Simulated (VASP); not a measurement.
Input of a VASP 6.6.1 run:

File INCAR:

```
PREC = Accurate
ENCUT = 600
EDIFF = 1E-8
ISMEAR = 0
SIGMA = 0.01
LREAL = False
LASPH = True
NELM = 120
ALGO = Normal
ISIF = 2
LWAVE = False
LCHARG = True
GGA = PE
NBANDS = 11
IBRION = 8
NSW = 1
GGA_COMPAT = False
```

File KPOINTS:

```
regular mesh
0
Gamma
  12 12 12
```

The input POSCAR:

```
BN
1.0
    0.0000000000      1.8123266323      1.8123266323
    1.8123266323      0.0000000000      1.8123266323
    1.8123266323      1.8123266323      0.0000000000
B N
1 1
Direct
    0.0000000000      0.0000000000      0.0000000000
    0.2500000000      0.2500000000      0.2500000000
```

Potentials or basis: VASP PAW PBE potentials, release 64 (B, N).

The run is started by

```bash
$ cat potpaw_PBE.64/B/POTCAR potpaw_PBE.64/N/POTCAR > POTCAR
$ mpirun -np 1 vasp_std > vasp.out
```

Q: Predict the highest phonon frequency at Γ, LO-TO splitting left out.

A: 1030 cm⁻¹.

Phonon frequencies in cm⁻¹ (negative: imaginary):
```
              q point           frequencies
(0.000, 0.000, 0.000)  0 0 0 1030 1030 1030
```

The PBE phonon run behind this took 1.8 min on one MPI rank of Intel Xeon (Emerald Rapids). The host was shared with other jobs.
